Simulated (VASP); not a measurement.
Crystal: ZrB2.

```
CELL_PARAMETERS angstrom
3.70106 0.00000 0.00000
0.00000 3.70106 0.00000
0.00000 0.00000 2.27572
ATOMIC_POSITIONS crystal
Zr 0.00000 0.00000 0.00000
B 0.50000 0.00000 0.50000
B 0.00000 0.50000 0.50000
```

The cell was generated, and may not be a known phase.

```yaml
Program: VASP 6.6.1
Task: relaxation of cell and atoms
Functional: PBE
Potentials_or_basis: VASP PAW PBE potentials, release 64 (Zr_sv, B)
Cutoff: 500 eV
k_mesh: 5 × 5 × 8
Occupations: gaussian, width 0.2 eV
Spin: no spin polarisation
```

At the start: pressure 90.7 GPa; volume 10.39 Å³/atom.

Task: How do energy, volume and symmetry change on relaxing?

Result: Over 13 steps the energy falls by 1830.5 meV/atom and the volume is 12.24 Å³/atom (+17.8 %); space group P4/mmm (No. 123, to 0.1 Å) before and after.

Step by step:
```tsv
step	energy change (eV)	largest force (eV/Å)	pressure (GPa)	volume (Å³)
1	0.0000	0.0000	90.74	31.17
2	-1.8693	0.0000	-20.81	65.72
3	-3.4047	0.0000	-1.41	47.34
4	-3.4041	0.0000	-2.25	47.70
5	-3.6971	0.0000	-3.74	47.13
6	-4.4793	0.0000	-6.63	44.44
7	-5.0983	0.0000	-7.10	35.69
8	-5.2515	0.0000	-9.68	41.23
9	-5.4131	0.0000	-9.45	38.34
10	-5.3979	0.0000	-9.72	39.71
11	-5.3443	0.0000	14.90	33.46
12	-5.4914	0.0000	-0.62	36.78
13	-5.4914	0.0000	-0.35	36.71
```

Final structure:
```
CELL_PARAMETERS angstrom
3.14603 0.00000 0.00000
0.00000 3.14603 0.00000
0.00000 0.00000 3.70861
ATOMIC_POSITIONS crystal
Zr 0.00000 0.00000 0.00000
B 0.50000 0.00000 0.50000
B 0.00000 0.50000 0.50000
```

Caveat: the volume moved by over 15 % at a fixed basis, so the end points are rough.

Timing: the PBE cell relaxation behind this (3 atoms in its input) took 2.2 min of wall time on one MPI rank of Intel Xeon 8481C. Launch command: `mpirun -np 1 vasp_std > vasp.out`. The host was shared with other jobs, which can slow a run.
